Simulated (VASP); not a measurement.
# CaO (Fm-3m) in VASP: a series of runs

The runs below take CaO through single point, with LDA.

All numbers are computed with VASP 6.6.1; they aren't measurements. Logs are shortened: lines on timing, memory, paths and dates and some standing lists are left out, and cuts for length are marked.

### Step 1. The cell of the first run

Symmetry: Fm-3m, No. 225, cubic system. Conventional cell: a = 4.707 Å, b = 4.707 Å, c = 4.707 Å, α = 90.00°, β = 90.00°, γ = 90.00°. Ca (site symmetry m-3m) has 6 O at 2.35 Å within 3.1 Å. O (site symmetry m-3m) has 6 Ca at 2.35 Å within 3.1 Å.

### Step 2. Single point, LDA

Contents of INCAR:

```
PREC = Accurate
ENCUT = 600
EDIFF = 1E-6
ISMEAR = 0
SIGMA = 0.1
LREAL = False
LASPH = True
NELM = 120
ALGO = Normal
ISIF = 2
LWAVE = False
LCHARG = True
LELF = True
LVHAR = True
NBANDS = 24
GGA_COMPAT = False
```

Contents of KPOINTS:

```
regular mesh
0
Gamma
  6 6 4
```

Contents of POSCAR:

```
CaO
1.0
    3.3286108764      0.0000000000      0.0000000000
    0.0000000000      3.3286108764      0.0000000000
    0.0000000000      0.0000000000      4.7073666649
Ca O
2 2
Direct
    0.0000000000      0.0000000000      0.0000000000
    0.5000000000      0.5000000000      0.5000000000
    0.5000000000      0.5000000000      0.0000000000
    0.0000000000      0.0000000000      0.5000000000
```

Potentials or basis: VASP PAW LDA potentials, release 64 (Ca_sv, O).

The run is started by

```sh
$ cat potpaw_LDA.64/Ca_sv/POTCAR potpaw_LDA.64/O/POTCAR > POTCAR
$ mpirun -np 1 vasp_std > vasp.out
```

OUTCAR:

```text
PREC = Accurate
   ENCUT = 600
   EDIFF = 1E-6
   ISMEAR = 0
   LREAL = False
   LASPH = True
   NELM = 120
   ISIF = 2

 ion  position               nearest neighbor table
   1  0.000  0.000  0.000-   3 2.35   3 2.35   3 2.35   3 2.35   4 2.35   4 2.35
   2  0.500  0.500  0.500-   4 2.35   4 2.35   4 2.35   4 2.35   3 2.35   3 2.35
   3  0.500  0.500  0.000-   1 2.35   1 2.35   1 2.35   1 2.35   2 2.35   2 2.35
   4  0.000  0.000  0.500-   2 2.35   2 2.35   2 2.35   2 2.35   1 2.35   1 2.35

  LATTYP: Found a simple tetragonal cell.
 ALAT       =     3.3286108764
 C/A-ratio  =     1.4142135683

  Lattice vectors:

 A1 = (   3.3286108764,   0.0000000000,   0.0000000000)
 A2 = (   0.0000000000,   3.3286108764,   0.0000000000)
 A3 = (   0.0000000000,   0.0000000000,   4.7073666649)

Analysis of symmetry for initial positions (statically):
=====================================================================
 Subroutine PRICEL returns following result:

  LATTYP: Found a face centered cubic cell.
 ALAT       =     4.7073666551

  Lattice vectors:

 A1 = (  -1.6643054382,  -1.6643054382,  -2.3536833325)
 A2 = (   1.6643054382,  -1.6643054382,  -2.3536833324)
 A3 = (   0.0000000000,  -3.3286108764,  -0.0000000000)

   2 primitive cells build up your supercell.

 Routine SETGRP: Setting up the symmetry group for a
 simple tetragonal supercell.

 Subroutine GETGRP returns: Found 16 space group operations
 (whereof 16 operations were pure point group operations)
 out of a pool of 16 trial point group operations.

The static configuration has the point symmetry D_4h.

Analysis of symmetry for dynamics (positions and initial velocities):
=====================================================================
 Subroutine PRICEL returns following result:

  LATTYP: Found a face centered cubic cell.
 ALAT       =     4.7073666551

  Lattice vectors:

 A1 = (  -1.6643054382,  -1.6643054382,  -2.3536833325)
 A2 = (   1.6643054382,  -1.6643054382,  -2.3536833324)
 A3 = (   0.0000000000,  -3.3286108764,  -0.0000000000)

   2 primitive cells build up your supercell.

 Routine SETGRP: Setting up the symmetry group for a
 simple tetragonal supercell.

 Subroutine GETGRP returns: Found 16 space group operations
 (whereof 16 operations were pure point group operations)
 out of a pool of 16 trial point group operations.

The dynamic configuration has the point symmetry D_4h.
[... 97 lines left out ...]
   ENCUT  =  600.0 eV  44.10 Ry    6.64 a.u.   6.65  6.65  9.40*2*pi/ulx,y,z
   NELM   =    120;   NELMIN=  2; NELMDL= -5     # of ELM steps
   EDIFF  = 0.1E-05   stopping-criterion for ELM
   LREAL  =      F    real-space projection
   EDIFFG = 0.1E-04   stopping-criterion for IOM
   NSW    =      0    number of steps for IOM
   IBRION =     -1    ionic relax: 0-MD 1-quasi-New 2-CG
   NFREE  =      0    steps in history (QN), initial steepest desc. (CG)
   ISIF   =      2    stress and relaxation
   ISYM   =      2    0-nonsym 1-usesym 2-fastsym
   POTIM  = 0.5000    time-step for ionic-motion
   TEBEG  =    0.0;   TEEND  =   0.0 temperature during run
   PSTRESS=    0.0 pullay stress
   NELECT =      32.0000    total number of electrons
   NUPDOWN=      -1.0000    fix difference up-down
   EMIN   =  10.00;   EMAX   =-10.00  energy-range for DOS
   EFERMI =   0.00;   METHOD = LEGACY
   ISMEAR =     0;   SIGMA  =   0.10  broadening in eV -4-tet -1-fermi 0-gaus
   EFERMI_NEDOS =   21; number of points for ismear=-14 and -15
   IALGO  =     38    algorithm
   IMIX   =      4    mixing-type and parameters
     AMIX     =   0.40;   BMIX     =  1.00
     AMIX_MAG =   1.60;   BMIX_MAG =  1.00
  volume/ion in A,a.u.               =      13.04        87.99
  Fermi-wavevector in a.u.,A,eV,Ry     =   1.391095  2.628788 26.329251  1.935145
  Thomas-Fermi vector in A             =   2.514967
   LORBIT       =      0    0 simple, 1 ext, 2 COOP (PROOUT), +10 PAW based schemes
   GGA     = CA    functional components
   LHFCALC =     F    Hartree Fock is set to
   AEXX    =    0.0000 exact exchange contribution
   IVDW    =     0    specifies the selected vdW correction
   LEPSILON=     F    determine dielectric tensor
   LRPA    =     F    only Hartree local field effects (RPA)
 non-spin polarized calculation
 Gauss-broadening in eV      SIGMA  =   0.10
  energy-cutoff  :      600.00
  volume of cell :       52.16
 maximum number of plane-waves:      1762
 NGX is ok and might be reduce to    28

 number of electron      32.0000010 magnetization

 Free energy of the ion-electron system (eV)
  ---------------------------------------------------
  ext. energy  EPLUGINS =         0.00000000
  ---------------------------------------------------
  free energy    TOTEN  =       -28.44566644 eV

  energy without entropy =      -28.44566644  energy(sigma->0) =      -28.44566644

 E-fermi :   2.8692     XC(G=0): -11.3393

 val. band max:        2.3870728657   @ k =   0.0000   0.0000   0.0000
 cond. band min:       5.8068393717   @ k =   0.5000   0.5000   0.0000
 fundamental gap:      3.4197665060
 Fermi energy:         2.8692444889

 k-point     1 :       0.0000    0.0000    0.0000
  band No.  band energies     occupation
      1     -34.4347      2.00000
      2     -34.2438      2.00000
      3     -16.2177      2.00000
      4     -15.7246      2.00000
      5     -15.7246      2.00000
      6     -15.4271      2.00000
[... 637 lines left out ...]
     23      11.1808      0.00000
     24      11.1808      0.00000

 [... further k-points ...]

------------------------ aborting loop because EDIFF is reached ----------------------------------------

  FORCE on cell =-STRESS in cart. coord.  units (eV):
  Direction    XX          YY          ZZ          XY          YZ          ZX
  --------------------------------------------------------------------------------------
  -------------------------------------------------------------------------------------
  Total        0.2905382      0.2905382      0.2918214      0.0000000      0.0000000      0.0000000
  in kB        8.9250314      8.9250314      8.9644508      0.0000000      0.0000000      0.0000000
  external PRESSURE =       8.9381712 kB  Pullay stress =       0.0000000 kB

 VOLUME and BASIS-vectors are now :
 -----------------------------------------------------------------------------
  energy-cutoff  :      600.00
  volume of cell :       52.16
      direct lattice vectors                 reciprocal lattice vectors
     3.328610876  0.000000000  0.000000000     0.300425624  0.000000000  0.000000000
     0.000000000  3.328610876  0.000000000     0.000000000  0.300425624  0.000000000
     0.000000000  0.000000000  4.707366665     0.000000000  0.000000000  0.212432995

 POSITION                                       TOTAL-FORCE (eV/Angst)
 -----------------------------------------------------------------------------------
      0.00000      0.00000      0.00000         0.000000      0.000000      0.000000
      1.66431      1.66431      2.35368         0.000000      0.000000      0.000000
      1.66431      1.66431      0.00000        -0.000000     -0.000000     -0.000000
      0.00000      0.00000      2.35368         0.000000      0.000000      0.000000
 -----------------------------------------------------------------------------------
    total drift:                                0.000000      0.000000      0.000000

  FREE ENERGIE OF THE ION-ELECTRON SYSTEM (eV)
  ---------------------------------------------------
  free  energy   TOTEN  =       -28.4456664353 eV

  energy  without entropy=      -28.4456664353  energy(sigma->0) =      -28.44566644
```

It took 44 s on 1 thread of Intel Xeon 8481C, shared host; peak memory 0.17 GiB.

What came out:

| Item | Value |
| --- | --- |
| Free energy | -28.4457 eV |
| Pressure | 0.9 GPa |
| Band gap on the k mesh | 3.42 eV |

Levels at points of the mesh, in eV from the valence-band top:
| k point | band 14 | band 15 | band 16 | band 17 | band 18 | band 19 |
| --- | --- | --- | --- | --- | --- | --- |
| (0.00, 0.00, 0.00) | 0.00 | 0.00 | 0.00 | 3.42 | 5.09 | 6.25 |
| (0.50, 0.00, 0.00) | -1.25 | -0.88 | -0.88 | 6.58 | 6.58 | 7.51 |
| (0.50, 0.50, 0.00) | -0.36 | -0.36 | -0.36 | 3.42 | 3.42 | 8.49 |
| (0.00, 0.00, 0.50) | -0.31 | -0.31 | -0.31 | 4.57 | 4.57 | 6.98 |
| (0.50, 0.00, 0.50) | -1.36 | -1.36 | -1.36 | 7.25 | 7.25 | 8.65 |
| (0.50, 0.50, 0.50) | -1.07 | -1.07 | -1.07 | 6.38 | 6.38 | 6.38 |

### Step 3. Single point, LDA

Contents of INCAR:

```
PREC = Accurate
ENCUT = 600
EDIFF = 1E-6
ISMEAR = 0
SIGMA = 0.02
LREAL = False
LASPH = True
NELM = 120
ALGO = Normal
ISIF = 2
LWAVE = False
LCHARG = False
GGA = CA
NBANDS = 24
GGA_COMPAT = False
```

Contents of KPOINTS:

```
regular mesh
0
Gamma
  8 8 6
```

POSCAR is that of step 2.

Potentials or basis: VASP PAW LDA potentials, release 64 (Ca_sv, O).

The run is started by

```sh
$ cat potpaw_LDA.64/Ca_sv/POTCAR potpaw_LDA.64/O/POTCAR > POTCAR
$ mpirun -np 1 vasp_std > vasp.out
```

Run time: 93 s. Hardware: 1 thread of Intel Xeon 8481C, shared host; peak memory 0.2 GiB.

Results (log left out):

* Free energy: -28.4461 eV
* Pressure: 0.9 GPa
* Band gap on the k mesh: 3.42 eV

Levels at points of the mesh, in eV from the valence-band top:
| k point | band 12 | band 13 | band 14 | band 15 | band 16 | band 17 | band 18 | band 19 | band 20 | band 21 |
| --- | --- | --- | --- | --- | --- | --- | --- | --- | --- | --- |
| (0.00, 0.00, 0.00) | -0.36 | -0.36 | 0.00 | 0.00 | 0.00 | 3.42 | 5.09 | 6.25 | 6.25 | 6.25 |
| (0.50, 0.00, 0.00) | -2.24 | -1.25 | -1.25 | -0.88 | -0.88 | 6.58 | 6.58 | 7.52 | 7.52 | 8.04 |
| (0.50, 0.50, 0.00) | -1.27 | -0.36 | -0.36 | -0.36 | -0.36 | 3.42 | 3.42 | 8.49 | 8.49 | 9.23 |
| (0.00, 0.00, 0.50) | -1.82 | -0.31 | -0.31 | -0.31 | -0.31 | 4.57 | 4.57 | 6.98 | 6.98 | 8.31 |
| (0.50, 0.00, 0.50) | -2.86 | -1.36 | -1.36 | -1.36 | -1.36 | 7.25 | 7.25 | 8.65 | 8.65 | 8.65 |
| (0.50, 0.50, 0.50) | -1.42 | -1.07 | -1.07 | -1.07 | -1.07 | 6.38 | 6.38 | 6.38 | 6.38 | 8.82 |

### Step 4. Single point, LDA

Contents of INCAR:

```
PREC     = Accurate       # precision mode
ENCUT    = 600            # plane-wave cutoff, eV
EDIFF    = 1E-6           # SCF threshold, eV
ISMEAR   = 0              # smearing method
SIGMA    = 0.02           # smearing width, eV
LREAL    = False          # projectors in reciprocal space
LASPH    = True           # aspherical terms in the spheres
NELM     = 120            # most SCF steps
ALGO     = Normal         # electronic algorithm
ISIF     = 2              # what is computed and relaxed
LWAVE    = False          # write WAVECAR
LCHARG   = True           # write CHGCAR
LELF     = True           # ELF
LVHAR    = True         
NBANDS   = 24             # bands
GGA_COMPAT= False
```

KPOINTS is that of step 3.

POSCAR is that of step 3.

The run is started by

```sh
$ cat potpaw_LDA.64/Ca_sv/POTCAR potpaw_LDA.64/O/POTCAR > POTCAR
$ mpirun -np 1 vasp_std > vasp.out
```

Wall time 92 s (1 thread of Intel Xeon 8481C, shared host); peak memory 0.2 GiB.

The run converged. Its results:

| Item | Value |
| --- | --- |
| Free energy | -28.4461 eV |
| Pressure | 0.9 GPa |
| Band gap on the k mesh | 3.42 eV |

Levels at points of the mesh, in eV from the valence-band top:
| k point | band 14 | band 15 | band 16 | band 17 | band 18 | band 19 |
| --- | --- | --- | --- | --- | --- | --- |
| (0.00, 0.00, 0.00) | 0.00 | 0.00 | 0.00 | 3.42 | 5.09 | 6.25 |
| (0.50, 0.00, 0.00) | -1.25 | -0.88 | -0.88 | 6.58 | 6.58 | 7.52 |
| (0.50, 0.50, 0.00) | -0.36 | -0.36 | -0.36 | 3.42 | 3.42 | 8.49 |
| (0.00, 0.00, 0.50) | -0.31 | -0.31 | -0.31 | 4.57 | 4.57 | 6.98 |
| (0.50, 0.00, 0.50) | -1.36 | -1.36 | -1.36 | 7.25 | 7.25 | 8.65 |
| (0.50, 0.50, 0.50) | -1.07 | -1.07 | -1.07 | 6.38 | 6.38 | 6.38 |

### Step 5. Single point, LDA

Contents of INCAR:

```
SYSTEM = CaO
PREC = Accurate ; ENCUT = 600
EDIFF = 1E-6 ; ISMEAR = 0
SIGMA = 0.02 ; LREAL = .False.
LASPH = .True. ; NELM = 120
ALGO = Normal ; ISIF = 2
LWAVE = .False. ; LCHARG = .True.
GGA = CA ; LELF = .True.
LVHAR = .True. ; NBANDS = 24
GGA_COMPAT = .False.
```

Contents of KPOINTS:

```
Automatic mesh
0
Gamma
  8 8 6
  0 0 0
```

POSCAR is that of step 4.

Potentials or basis: VASP PAW LDA potentials, release 64 (Ca_sv, O).

The run is started by

```sh
$ cat potpaw_LDA.64/Ca_sv/POTCAR potpaw_LDA.64/O/POTCAR > POTCAR
$ mpirun -np 1 vasp_std > vasp.out
```

OUTCAR:

```text
SYSTEM = CaO
   PREC = Accurate
   ENCUT = 600
   EDIFF = 1E-6
   ISMEAR = 0
   LREAL = .False.
   LASPH = .True.
   NELM = 120
   ISIF = 2
   GGA = CA

 ion  position               nearest neighbor table
   1  0.000  0.000  0.000-   3 2.35   3 2.35   3 2.35   3 2.35   4 2.35   4 2.35
   2  0.500  0.500  0.500-   4 2.35   4 2.35   4 2.35   4 2.35   3 2.35   3 2.35
   3  0.500  0.500  0.000-   1 2.35   1 2.35   1 2.35   1 2.35   2 2.35   2 2.35
   4  0.000  0.000  0.500-   2 2.35   2 2.35   2 2.35   2 2.35   1 2.35   1 2.35

  LATTYP: Found a simple tetragonal cell.
 ALAT       =     3.3286108764
 C/A-ratio  =     1.4142135683

  Lattice vectors:

 A1 = (   3.3286108764,   0.0000000000,   0.0000000000)
 A2 = (   0.0000000000,   3.3286108764,   0.0000000000)
 A3 = (   0.0000000000,   0.0000000000,   4.7073666649)

Analysis of symmetry for initial positions (statically):
=====================================================================
 Subroutine PRICEL returns following result:

  LATTYP: Found a face centered cubic cell.
 ALAT       =     4.7073666551

  Lattice vectors:
[... 186 lines left out ...]

 E-fermi :   2.5586     XC(G=0): -11.3393

 val. band max:        2.3867078370   @ k =   0.0000   0.0000   0.0000
 cond. band min:       5.8068729129   @ k =   0.5000   0.5000   0.0000
 fundamental gap:      3.4201650759
 Fermi energy:         2.5585580957

 k-point     1 :       0.0000    0.0000    0.0000
  band No.  band energies     occupation
      1     -34.4346      2.00000
      2     -34.2437      2.00000
      3     -16.2176      2.00000
      4     -15.7245      2.00000
      5     -15.7245      2.00000
      6     -15.4270      2.00000
[... 637 lines left out ...]
     23      11.4484      0.00000
     24      11.4484      0.00000

 [... further k-points ...]

------------------------ aborting loop because EDIFF is reached ----------------------------------------

  FORCE on cell =-STRESS in cart. coord.  units (eV):
  Direction    XX          YY          ZZ          XY          YZ          ZX
  --------------------------------------------------------------------------------------
  -------------------------------------------------------------------------------------
  Total        0.2900565      0.2900565      0.2903027      0.0000000     -0.0000000      0.0000000
  in kB        8.9102350      8.9102350      8.9177972      0.0000000     -0.0000000      0.0000000
  external PRESSURE =       8.9127558 kB  Pullay stress =       0.0000000 kB

 VOLUME and BASIS-vectors are now :
 -----------------------------------------------------------------------------
  energy-cutoff  :      600.00
  volume of cell :       52.16
      direct lattice vectors                 reciprocal lattice vectors
     3.328610876  0.000000000  0.000000000     0.300425624  0.000000000  0.000000000
     0.000000000  3.328610876  0.000000000     0.000000000  0.300425624  0.000000000
     0.000000000  0.000000000  4.707366665     0.000000000  0.000000000  0.212432995

 POSITION                                       TOTAL-FORCE (eV/Angst)
 -----------------------------------------------------------------------------------
      0.00000      0.00000      0.00000        -0.000000     -0.000000      0.000000
      1.66431      1.66431      2.35368         0.000000      0.000000     -0.000000
      1.66431      1.66431      0.00000         0.000000      0.000000      0.000000
      0.00000      0.00000      2.35368        -0.000000     -0.000000      0.000000
 -----------------------------------------------------------------------------------
    total drift:                                0.000000      0.000000      0.000000

  FREE ENERGIE OF THE ION-ELECTRON SYSTEM (eV)
  ---------------------------------------------------
  free  energy   TOTEN  =       -28.4461375225 eV

  energy  without entropy=      -28.4461375225  energy(sigma->0) =      -28.44613752
```

OSZICAR:

```text
N       E                     dE             d eps       ncg     rms          rms(c)
DAV:   1     0.338423571204E+03    0.33842E+03   -0.18042E+04  2880   0.154E+03
DAV:   2    -0.684388584612E+01   -0.34527E+03   -0.32631E+03  3296   0.414E+02
DAV:   3    -0.311570488118E+02   -0.24313E+02   -0.24100E+02  4768   0.108E+02
DAV:   4    -0.318712470354E+02   -0.71420E+00   -0.71343E+00  3640   0.156E+01
DAV:   5    -0.318795555058E+02   -0.83085E-02   -0.83081E-02  4184   0.162E+00    0.120E+01
DAV:   6    -0.286003022376E+02    0.32793E+01   -0.16102E+01  4016   0.273E+01    0.492E+00
DAV:   7    -0.285106618617E+02    0.89640E-01   -0.18078E+00  3752   0.913E+00    0.254E+00
DAV:   8    -0.284571979073E+02    0.53464E-01   -0.25223E-01  3464   0.363E+00    0.747E-01
DAV:   9    -0.284457628305E+02    0.11435E-01   -0.61791E-02  4472   0.152E+00    0.154E-01
DAV:  10    -0.284462941194E+02   -0.53129E-03   -0.63621E-03  3768   0.534E-01    0.814E-02
DAV:  11    -0.284462268084E+02    0.67311E-04   -0.21062E-03  3600   0.274E-01    0.708E-02
DAV:  12    -0.284461369722E+02    0.89836E-04   -0.39365E-04  3552   0.134E-01    0.113E-02
DAV:  13    -0.284461376051E+02   -0.63294E-06   -0.27683E-05  3632   0.359E-02    0.447E-03
DAV:  14    -0.284461375225E+02    0.82658E-07   -0.91264E-07  2248   0.740E-03
   1 F= -.28446138E+02 E0= -.28446138E+02  d E =-.759681E-36
```

stdout:

```text
POSCAR found type information on POSCAR CaO
 POSCAR found :  2 types and       4 ions
 scaLAPACK will be used
 LDA part: xc-table for (Slater(with rela. corr.)+CA(PZ))
 , standard interpolation
 POSCAR, INCAR and KPOINTS ok, starting setup
 FFT: planning ... GRIDC
 FFT: planning ... GRID_SOFT
 FFT: planning ... GRID
 WAVECAR not read
 entering main loop
```

Run time: 83 s. Hardware: 1 thread of Intel Xeon 8481C, shared host; peak memory 0.21 GiB.

What came out:

* Free energy: -28.4461 eV
* Pressure: 0.9 GPa
* Band gap on the k mesh: 3.42 eV
